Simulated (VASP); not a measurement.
## Mg2ZnTeS2: single point with PBE

Crystal: Mg2ZnTeS2.

```
Mg Zn Te S
1.0
     5.20221    0.00000    0.00000
    -2.60111    4.50525    0.00000
     0.00000    0.00000    9.53673
Mg Zn Te S
2 1 1 2
Cartesian
  0.0000 3.0035 0.0000
  2.6011 1.5017 0.0000
  0.0000 0.0000 4.7684
  0.0000 0.0000 0.0000
  0.0000 0.0000 2.6220
  0.0000 0.0000 6.9147
```

The cell was generated, and may not be a known phase.

```json
{
 "Program": "VASP 6.6.1",
 "Task": "single point",
 "Functional": "PBE",
 "Potentials or basis": "VASP PAW PBE potentials, release 64 (Mg, Zn, Te, S)",
 "Cutoff": "600 eV",
 "k mesh": "3 × 3 × 2",
 "Occupations": "gaussian, width 0.15 eV",
 "Spin": "no spin polarisation"
}
```

```json
{
  "Pressure": "0.3 GPa",
  "Largest force": "0.024 eV/Å",
  "Band gap on the k mesh": "zero (bands 17 and 18 overlap by 1.38 eV)"
}
```

Forces on the atoms (eV/Å):
```
Mg   0.000  0.000  0.000
Mg   0.000  0.000  0.000
Zn   0.000  0.000  0.000
Te   0.000  0.000  0.000
S    0.000  0.000 -0.024
S    0.000  0.000  0.024
```

Levels at points of the mesh, in eV from the Fermi level:
```csv
k point,band 13,band 14,band 15,band 16,band 17,band 18,band 19,band 20,band 21,band 22
"(0.00, 0.00, 0.00)",-2.12,-0.70,-0.70,-0.62,-0.62,0.67,0.67,1.15,2.91,3.07
"(0.00, 0.00, 0.50)",-1.60,-1.09,-1.09,-0.36,-0.17,-0.17,0.67,0.67,2.22,3.07
```

Run time: 49 s on 1 thread of Intel Xeon 8481C, on a shared host, peak memory 0.4 GiB.

Caveat: the k points lie up to 0.46 Å⁻¹ apart, too coarse for converged energies and pressures of a metal; spin-orbit coupling is left out, which moves the levels of the heavy elements.
